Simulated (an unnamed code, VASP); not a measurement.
## C: VASP beside the unnamed code

File INCAR:

```
SYSTEM = C
ALGO     = Normal         ! electronic algorithm
DIPOL    = 0.5 0.5 0.345
EDIFF    = 1E-6           ! SCF threshold, eV
ENCUT    = 520            ! plane-wave cutoff, eV
GGA      = PE             ! functional
IDIPOL   = 3            
ISIF     = 2              ! what is computed and relaxed
ISMEAR   = 0              ! smearing method
IVDW     = 12             ! dispersion correction
LASPH    = .True.         ! aspherical terms in the spheres
LCHARG   = .True.         ! write CHGCAR
LDIPOL   = .True.       
LELF     = .True.         ! ELF
LREAL    = .False.        ! projectors in reciprocal space
LVACPOTAV= .True.       
LVHAR    = .True.       
LWAVE    = .False.        ! write WAVECAR
NBANDS   = 16             ! bands
NELM     = 60             ! most SCF steps
PREC     = Accurate       ! precision mode
SIGMA    = 0.1            ! smearing width, eV
```

Contents of KPOINTS:

```
k-points
0
Gamma
  15 15 1
  0 0 0
```

The input POSCAR:

```
C
1.0
    2.4657189589      0.0000000000      0.0000000000
   -1.2328594795      2.1353752570      0.0000000000
    0.0000000000      0.0000000000     17.5000000000
C
4
Direct
    0.3333333333      0.6666666667      0.2571428571
    0.6666666667      0.3333333333      0.2571428571
    0.3333333333      1.0000000000      0.4320000000
    0.6666666667      0.6666666667      0.4320000000
```

Input for the unnamed code:

```yaml
crystal:
  lattice:
    - [2.4657189589, 0.0, 0.0]
    - [-1.2328594795, 2.135375257, 0.0]
    - [0.0, 0.0, 17.5]
  atoms:
    - { symbol: C, position: [0.3333333333, 0.6666666667, 0.2571428571] }
    - { symbol: C, position: [0.6666666667, 0.3333333333, 0.2571428571] }
    - { symbol: C, position: [0.3333333333, 1.0, 0.432] }
    - { symbol: C, position: [0.6666666667, 0.6666666667, 0.432] }
basis:
  ecutwfc: 420
kpoints:
  mp_grid: { grid: [15, 15, 1] }
hamiltonian:
  xc: pbe
  dispersion: d3bj
scf:
  occupations: { method: gaussian, width: 0.1 }
output:
  forces: true
  eigenvalues: true
efield:
  axis: 3
  dipole_correction: true
  ramp_width: 0.04
```

Alike in both runs: task single point; functional PBE; dispersion D3(BJ); k mesh 15 × 15 × 1; occupations gaussian, width 0.1 eV; no spin polarisation.

|  | VASP | unnamed code |
| --- | --- | --- |
| version | VASP 6.6.1 | unnamed code |
| potentials or method | VASP PAW PBE potentials, release 64 (C) | scalar-relativistic, plane waves, PAW |
| plane-wave cutoff (eV) | 520 | 420 |
| valence electrons in the cell | 16 | 16 |

|  | VASP | unnamed code | unnamed code less VASP |
| --- | --- | --- | --- |
| gap on the k mesh at the Fermi level (eV) | 0.64 | 0.64 | 0.000 |
| least direct gap on the mesh (eV) | 0.64 | 0.64 | 0.000 |
| rms of the force components (eV/Å) | 0.080 | 0.079 | 0.0000 |

Atom by atom the forces differ by 0.000 eV/Å (rms over components).

Cost of the runs:

- unnamed code: 5.4 s of wall time on 4 threads of an Arm Neoverse N1, started by `dft run input.yaml --threads 4 --pin off --max-ram 12288MiB --backend cpu --events-out ev --progress --plain --runs-dir out`.

Each time is that of a single run on a host shared with other jobs, which can slow it. A run may also have computed things that aren't shown. The unnamed code was a development build.
